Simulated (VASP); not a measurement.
Here is a VASP 6.6.1 calculation.

File INCAR:

```
SYSTEM = Au
ALGO     = Normal         ! electronic algorithm
EDIFF    = 1E-6           ! SCF threshold, eV
ENCUT    = 500            ! plane-wave cutoff, eV
GGA      = RP             ! functional
GGA_COMPAT= .FALSE.      
ISIF     = 2              ! what is computed and relaxed
ISMEAR   = -1             ! smearing method
LASPH    = .TRUE.         ! aspherical terms in the spheres
LCHARG   = .TRUE.         ! write CHGCAR
LMAXMIX  = 4              ! l up to which the mixer works
LORBIT   = 11             ! projections on sites
LORBMOM  = .TRUE.       
LREAL    = .FALSE.        ! projectors in reciprocal space
LSORBIT  = .TRUE.         ! spin-orbit coupling
LVHAR    = .TRUE.       
LWAVE    = .FALSE.        ! write WAVECAR
MAGMOM   = 0 0 0          ! initial moments
NBANDS   = 22             ! bands
NELM     = 200            ! most SCF steps
PREC     = Accurate       ! precision mode
SIGMA    = 0.1            ! smearing width, eV
```

KPOINTS

```
k-points
0
G
  13 13 13
  0 0 0
```

POSCAR

```
Au
1.0
    0.0000000000      2.0989402630      2.0989402630
    2.0989402630      0.0000000000      2.0989402630
    2.0989402630      2.0989402630      0.0000000000
Au
1
Direct
    0.0000000000      0.0000000000      0.0000000000
```

Potentials or basis: VASP PAW PBE potentials, release 64 (Au).

Run with:

```console
$ cat potpaw_PBE.64/Au/POTCAR > POTCAR
$ mpirun -np 1 vasp_ncl > vasp.out
```

**Question.** Predict the pressure.

**Answer.** -1.3 GPa.

**Question.** What does it give for the net moment?

**Answer.** 0.00 μB per cell.

Moments on the atoms (μB; x, y, z):
```
Au  0.00 0.00 0.00
```

Caveat: the PAW data sets were made with another functional, which shifts forces and pressure a little.

Cost: the RPBE single point with spin-orbit coupling behind this took 96 s of wall time on one MPI rank of Intel Xeon 8481C. The host was shared with other jobs.
